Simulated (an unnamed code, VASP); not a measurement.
Two plane-wave programs on KBr

File INCAR:

```
SYSTEM = KBr
PREC = Accurate
ENCUT = 520
EDIFF = 1E-7
ISMEAR = 0
SIGMA = 0.05
LREAL = .False.
LASPH = .True.
NELM = 60
ALGO = Normal
ISIF = 2
LWAVE = .False.
LCHARG = .False.
GGA = PS
NBANDS = 15
```

File KPOINTS:

```
Automatic mesh
0
Gamma
  6 6 6
  0 0 0
```

Contents of POSCAR:

```
KBr
1.0
    4.0434990000      0.0000000000      0.0000000000
    0.0000000000      4.0434990000      0.0000000000
    0.0000000000      0.0000000000      4.0434990000
K Br
1 1
Direct
    0.0000000000      0.0000000000      0.0000000000
    0.5000000000      0.5000000000      0.6081983698
```

Input for the unnamed code:

```yaml
crystal:
  lattice:
    - [4.043499, 0.0, 0.0]
    - [0.0, 4.043499, 0.0]
    - [0.0, 0.0, 4.043499]
  atoms:
    - { symbol: K, position: [0.0, 0.0, 0.0] }
    - { symbol: Br, position: [0.5, 0.5, 0.6081983698] }
basis:
  ecutwfc: 420
kpoints:
  mp_grid: { grid: [6, 6, 6] }
hamiltonian:
  xc: pbesol
scf:
  occupations: { method: gaussian, width: 0.05 }
output:
  forces: true
  stress: true
  eigenvalues: true
```

Change from the starting cell: all Br atoms moved +0.438 Å, as atom 2 along Cartesian [0 0 1].

Alike in both runs: task single point; functional PBEsol; k mesh 6 × 6 × 6; occupations gaussian, width 0.05 eV; no spin polarisation.

```csv
,VASP,unnamed code
version,VASP 6.6.1,unnamed code
potentials or method,"VASP PAW PBE potentials, release 64 (K_sv, Br)","scalar-relativistic, plane waves, PAW"
plane-wave cutoff (eV),520,420
valence electrons in the cell,16,16
```

The unnamed code gave:

- gap on the k mesh at the Fermi level (eV): 3.76
- least direct gap on the mesh (eV): 4.03
- pressure (GPa): -0.4
- traceless stress, the component that is largest in VASP (GPa): -0.07
- rms of the force components (eV/Å): 0.115

**Question.** Which values does VASP return?

**Answer.** gap on the k mesh at the Fermi level (eV): 3.76; least direct gap on the mesh (eV): 4.03; pressure (GPa): -0.4; traceless stress, the component that is largest in VASP (GPa): -0.08; rms of the force components (eV/Å): 0.119.

VASP's potentials were made for PBE, not for PBEsol. Atom by atom the forces differ by 0.003 eV/Å (rms over components). With one functional, cell and mesh, what is left measures potentials, basis and numerics.
